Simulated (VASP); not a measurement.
# ScF3 (Pm-3m) in VASP: single point with LDA

Aim: the single point of ScF3 with LDA.

Everything below comes from runs of VASP 6.6.1. Logs are shortened: lines on timing, memory, paths and dates and some standing lists are left out, and cuts for length are marked.

## Step 1: The cell of the first run

The structure is cubic, space group Pm-3m (No. 221). Conventional cell: a = 4.012 Å, b = 4.012 Å, c = 4.012 Å, α = 90.00°, β = 90.00°, γ = 90.00°. Within 2.7 Å of Sc (site symmetry m-3m) lie 6 F at 2.01 Å. F (site symmetry 4/mmm) has 2 Sc at 2.01 Å within 2.7 Å.

## Step 2: Single point, LDA

INCAR reads:

```
PREC = Accurate ; ENCUT = 600
EDIFF = 1E-6 ; ISMEAR = 0
SIGMA = 0.1 ; LREAL = False
LASPH = True ; NELM = 120
ALGO = Normal ; ISIF = 2
LWAVE = False ; LCHARG = False
NBANDS = 24 ; GGA_COMPAT = False
```

KPOINTS reads:

```
regular mesh
0
Gamma
  4 4 4
```

POSCAR reads:

```
ScF3
1.0
    4.0124500000      0.0000000000      0.0000000000
    0.0000000000      4.0124500000      0.0000000000
    0.0000000000      0.0000000000      4.0124500000
Sc F
1 3
Direct
    0.0000000000      0.0000000000      0.0000000000
    0.5000000000      0.0000000000      0.0000000000
    0.0000000000      0.5000000000      0.0000000000
    0.0000000000      0.0000000000      0.5000000000
```

Potentials or basis: VASP PAW LDA potentials, release 64 (Sc_sv, F).

On the command line:

```
cat potpaw_LDA.64/Sc_sv/POTCAR potpaw_LDA.64/F/POTCAR > POTCAR
mpirun -np 1 vasp_std > vasp.out
```

OUTCAR:

```text
PREC = Accurate
   ENCUT = 600
   EDIFF = 1E-6
   ISMEAR = 0
   LREAL = False
   LASPH = True
   NELM = 120
   ISIF = 2

 ion  position               nearest neighbor table
   1  0.000  0.000  0.000-   2 2.01   3 2.01   4 2.01   4 2.01   3 2.01   2 2.01
   2  0.500  0.000  0.000-   1 2.01   1 2.01
   3  0.000  0.500  0.000-   1 2.01   1 2.01
   4  0.000  0.000  0.500-   1 2.01   1 2.01

  LATTYP: Found a simple cubic cell.
 ALAT       =     4.0124500000

  Lattice vectors:

 A1 = (   4.0124500000,   0.0000000000,   0.0000000000)
 A2 = (   0.0000000000,   4.0124500000,   0.0000000000)
 A3 = (   0.0000000000,   0.0000000000,   4.0124500000)

Analysis of symmetry for initial positions (statically):
=====================================================================
 Subroutine PRICEL returns:
 Original cell was already a primitive cell.

 Routine SETGRP: Setting up the symmetry group for a
 simple cubic supercell.

 Subroutine GETGRP returns: Found 48 space group operations
 (whereof 48 operations were pure point group operations)
 out of a pool of 48 trial point group operations.

The static configuration has the point symmetry O_h .

Analysis of symmetry for dynamics (positions and initial velocities):
=====================================================================
 Subroutine PRICEL returns:
 Original cell was already a primitive cell.

 Routine SETGRP: Setting up the symmetry group for a
 simple cubic supercell.

 Subroutine GETGRP returns: Found 48 space group operations
 (whereof 48 operations were pure point group operations)
 out of a pool of 48 trial point group operations.

The dynamic configuration has the point symmetry O_h .

 Subroutine INISYM returns: Found 48 space group operations
 (whereof 48 operations are pure point group operations),
 and found     1 'primitive' translations

----------------------------------------------------------------------------------------

                                     Primitive cell

  volume of cell :      64.5995

  direct lattice vectors                    reciprocal lattice vectors
     4.012450000  0.000000000  0.000000000     0.249224289  0.000000000  0.000000000
     0.000000000  4.012450000  0.000000000     0.000000000  0.249224289  0.000000000
     0.000000000  0.000000000  4.012450000     0.000000000  0.000000000  0.249224289

  length of vectors
     4.012450000  4.012450000  4.012450000     0.249224289  0.249224289  0.249224289

  position of ions in fractional coordinates (direct lattice)
     0.000000000  0.000000000  0.000000000
     0.500000000  0.000000000  0.000000000
     0.000000000  0.500000000  0.000000000
     0.000000000  0.000000000  0.500000000

  ion indices of the primitive-cell ions
   primitive index   ion index
                 1           1
                 2           2
                 3           3
                 4           4

----------------------------------------------------------------------------------------

 KPOINTS: regular mesh

Automatic generation of k-mesh.
 Grid dimensions read from file:
 generate k-points for:    4    4    4

 Generating k-lattice:

  Cartesian coordinates                     Fractional coordinates (reciprocal lattice)
     0.062306072  0.000000000  0.000000000     0.250000000  0.000000000  0.000000000
     0.000000000  0.062306072  0.000000000     0.000000000  0.250000000  0.000000000
     0.000000000  0.000000000  0.062306072     0.000000000  0.000000000  0.250000000

  Length of vectors
     0.062306072  0.062306072  0.062306072

  Shift w.r.t. Gamma in fractional coordinates (k-lattice)
     0.000000000  0.000000000  0.000000000

 Subroutine IBZKPT returns following result:
 ===========================================

 Found     10 irreducible k-points:

 Following reciprocal coordinates:
            Coordinates               Weight
  0.000000  0.000000  0.000000      1.000000
  0.250000  0.000000  0.000000      6.000000
  0.500000  0.000000  0.000000      3.000000
  0.250000  0.250000  0.000000     12.000000
  0.500000  0.250000  0.000000     12.000000
  0.500000  0.500000  0.000000      3.000000
  0.250000  0.250000  0.250000      8.000000
  0.500000  0.250000  0.250000     12.000000
  0.500000  0.500000  0.250000      6.000000
  0.500000  0.500000  0.500000      1.000000
   k-points           NKPTS =     10   k-points in BZ     NKDIM =     10   number of bands    NBANDS=     24
   number of dos      NEDOS =    301   number of ions     NIONS =      4
   total plane-waves  NPLWV =  32768
   dimension x,y,z NGX =    32 NGY =   32 NGZ =   32
   dimension x,y,z NGXF=    64 NGYF=   64 NGZF=   64
   ions per type =               1   3
   NGX,Y,Z   is equivalent  to a cutoff of  13.26, 13.26, 13.26 a.u.
   NGXF,Y,Z  is equivalent  to a cutoff of  26.52, 26.52, 26.52 a.u.
 SYSTEM =  unknown system
   PREC   = accura    normal or accurate (medium, high low for compatibility)
   ISTART =      0    job   : 0-new  1-cont  2-samecut
   ICHARG =      2    charge: 1-file 2-atom 10-const
   ISPIN  =      1    spin polarized calculation?
   LNONCOLLINEAR =      F non collinear calculations
   LSORBIT =      F    spin-orbit coupling
   LASPH  =      T    aspherical Exc in radial PAW
   ENCUT  =  600.0 eV  44.10 Ry    6.64 a.u.   8.01  8.01  8.01*2*pi/ulx,y,z
   NELM   =    120;   NELMIN=  2; NELMDL= -5     # of ELM steps
   EDIFF  = 0.1E-05   stopping-criterion for ELM
   LREAL  =      F    real-space projection
   EDIFFG = 0.1E-04   stopping-criterion for IOM
   NSW    =      0    number of steps for IOM
   IBRION =     -1    ionic relax: 0-MD 1-quasi-New 2-CG
   NFREE  =      0    steps in history (QN), initial steepest desc. (CG)
   ISIF   =      2    stress and relaxation
   ISYM   =      2    0-nonsym 1-usesym 2-fastsym
   POTIM  = 0.5000    time-step for ionic-motion
   TEBEG  =    0.0;   TEEND  =   0.0 temperature during run
   PSTRESS=    0.0 pullay stress
   NELECT =      32.0000    total number of electrons
   NUPDOWN=      -1.0000    fix difference up-down
   EMIN   =  10.00;   EMAX   =-10.00  energy-range for DOS
   EFERMI =   0.00;   METHOD = LEGACY
   ISMEAR =     0;   SIGMA  =   0.10  broadening in eV -4-tet -1-fermi 0-gaus
   EFERMI_NEDOS =   21; number of points for ismear=-14 and -15
   IALGO  =     38    algorithm
   IMIX   =      4    mixing-type and parameters
     AMIX     =   0.40;   BMIX     =  1.00
     AMIX_MAG =   1.60;   BMIX_MAG =  1.00
  volume/ion in A,a.u.               =      16.15       108.98
  Fermi-wavevector in a.u.,A,eV,Ry     =   1.295334  2.447827 22.829091  1.677891
  Thomas-Fermi vector in A             =   2.426861
   LORBIT       =      0    0 simple, 1 ext, 2 COOP (PROOUT), +10 PAW based schemes
   GGA     = CA    functional components
   LHFCALC =     F    Hartree Fock is set to
   AEXX    =    0.0000 exact exchange contribution
   IVDW    =     0    specifies the selected vdW correction
   LEPSILON=     F    determine dielectric tensor
   LRPA    =     F    only Hartree local field effects (RPA)
 non-spin polarized calculation
 Gauss-broadening in eV      SIGMA  =   0.10
  energy-cutoff  :      600.00
  volume of cell :       64.60
 maximum number of plane-waves:      2176
   NGX = 17   NGY = 17   NGZ = 17

 number of electron      32.0000035 magnetization

 Free energy of the ion-electron system (eV)
  ---------------------------------------------------
  ext. energy  EPLUGINS =         0.00000000
  ---------------------------------------------------
  free energy    TOTEN  =       -29.58421230 eV

  energy without entropy =      -29.58421230  energy(sigma->0) =      -29.58421230

 E-fermi :  -3.2984     XC(G=0):  -8.8727

 val. band max:       -3.8636870126   @ k =   0.5000   0.5000   0.5000
 cond. band min:       2.3213568274   @ k =   0.0000   0.0000   0.0000
 fundamental gap:      6.1850438400
 Fermi energy:        -3.2983979113

 k-point     1 :       0.0000    0.0000    0.0000
  band No.  band energies     occupation
      1     -49.1425      2.00000
      2     -28.1808      2.00000
      3     -28.1808      2.00000
      4     -28.1808      2.00000
      5     -23.5238      2.00000
      6     -23.2403      2.00000
[... 16 lines left out ...]
     23      11.9977      0.00000
     24      11.9977      0.00000

 k-point     2 :       0.2500    0.0000    0.0000
  band No.  band energies     occupation
      1     -49.1399      2.00000
      2     -28.4126      2.00000
      3     -28.1785      2.00000
      4     -28.1785      2.00000
      5     -23.4417      2.00000
      6     -23.2375      2.00000
[... 16 lines left out ...]
     23       9.5420      0.00000
     24      12.5501      0.00000

 k-point     3 :       0.5000    0.0000    0.0000
  band No.  band energies     occupation
      1     -49.1373      2.00000
      2     -28.6161      2.00000
      3     -28.1761      2.00000
      4     -28.1761      2.00000
      5     -23.4224      2.00000
      6     -23.2346      2.00000
[... 16 lines left out ...]
     23       7.6307      0.00000
     24      13.2198      0.00000

 k-point     4 :       0.2500    0.2500    0.0000
  band No.  band energies     occupation
      1     -49.1373      2.00000
      2     -28.4115      2.00000
      3     -28.4084      2.00000
      4     -28.1762      2.00000
      5     -23.3494      2.00000
      6     -22.8974      2.00000
[... 16 lines left out ...]
     23       9.8366      0.00000
     24      10.2584      0.00000

 k-point     5 :       0.5000    0.2500    0.0000
  band No.  band energies     occupation
      1     -49.1347      2.00000
      2     -28.6132      2.00000
      3     -28.4073      2.00000
      4     -28.1739      2.00000
      5     -23.3350      2.00000
      6     -22.8579      2.00000
[... 73 lines left out ...]
 k-point     8 :       0.5000    0.2500    0.2500
  band No.  band energies     occupation
      1     -49.1321      2.00000
      2     -28.6103      2.00000
      3     -28.4062      2.00000
      4     -28.4032      2.00000
      5     -22.9123      2.00000
      6     -22.8170      2.00000
[... 16 lines left out ...]
     23       8.4762      0.00000
     24      10.6818      0.00000

 k-point     9 :       0.5000    0.5000    0.2500
  band No.  band energies     occupation
      1     -49.1295      2.00000
      2     -28.6073      2.00000
      3     -28.6073      2.00000
      4     -28.4020      2.00000
      5     -22.8619      2.00000
      6     -22.4162      2.00000
[... 16 lines left out ...]
     23       9.3513      0.00000
     24       9.3513      0.00000

 k-point    10 :       0.5000    0.5000    0.5000
  band No.  band energies     occupation
      1     -49.1270      2.00000
      2     -28.6045      2.00000
      3     -28.6045      2.00000
      4     -28.6045      2.00000
      5     -22.4135      2.00000
      6     -22.4135      2.00000
[... 16 lines left out ...]
     23      11.0642      0.00000
     24      11.0642      0.00000

------------------------ aborting loop because EDIFF is reached ----------------------------------------

  FORCE on cell =-STRESS in cart. coord.  units (eV):
  Direction    XX          YY          ZZ          XY          YZ          ZX
  --------------------------------------------------------------------------------------
  -------------------------------------------------------------------------------------
  Total       -0.9695264     -0.9695264     -0.9695264      0.0000000      0.0000000     -0.0000000
  in kB      -24.0459153    -24.0459153    -24.0459153      0.0000000      0.0000000     -0.0000000
  external PRESSURE =     -24.0459153 kB  Pullay stress =       0.0000000 kB

 VOLUME and BASIS-vectors are now :
 -----------------------------------------------------------------------------
  energy-cutoff  :      600.00
  volume of cell :       64.60
      direct lattice vectors                 reciprocal lattice vectors
     4.012450000  0.000000000  0.000000000     0.249224289  0.000000000  0.000000000
     0.000000000  4.012450000  0.000000000     0.000000000  0.249224289  0.000000000
     0.000000000  0.000000000  4.012450000     0.000000000  0.000000000  0.249224289

 POSITION                                       TOTAL-FORCE (eV/Angst)
 -----------------------------------------------------------------------------------
      0.00000      0.00000      0.00000         0.000000      0.000000      0.000000
      2.00623      0.00000      0.00000         0.000000      0.000000      0.000000
      0.00000      2.00623      0.00000         0.000000      0.000000      0.000000
      0.00000      0.00000      2.00623         0.000000      0.000000      0.000000
 -----------------------------------------------------------------------------------
    total drift:                                0.000000      0.000000     -0.000000

  FREE ENERGIE OF THE ION-ELECTRON SYSTEM (eV)
  ---------------------------------------------------
  free  energy   TOTEN  =       -29.5842122984 eV

  energy  without entropy=      -29.5842122984  energy(sigma->0) =      -29.58421230
```

It took 21 s on 1 thread of Intel Xeon 8481C, shared host; peak memory 0.16 GiB.

What came out:

```
Free energy            : -29.5842 eV
Pressure               : -2.4 GPa
Band gap on the k mesh : 6.19 eV (least direct gap 6.72 eV)
```

A k mesh can miss the band edges. A hybrid or GW would open this gap; LDA tends to underestimate it.
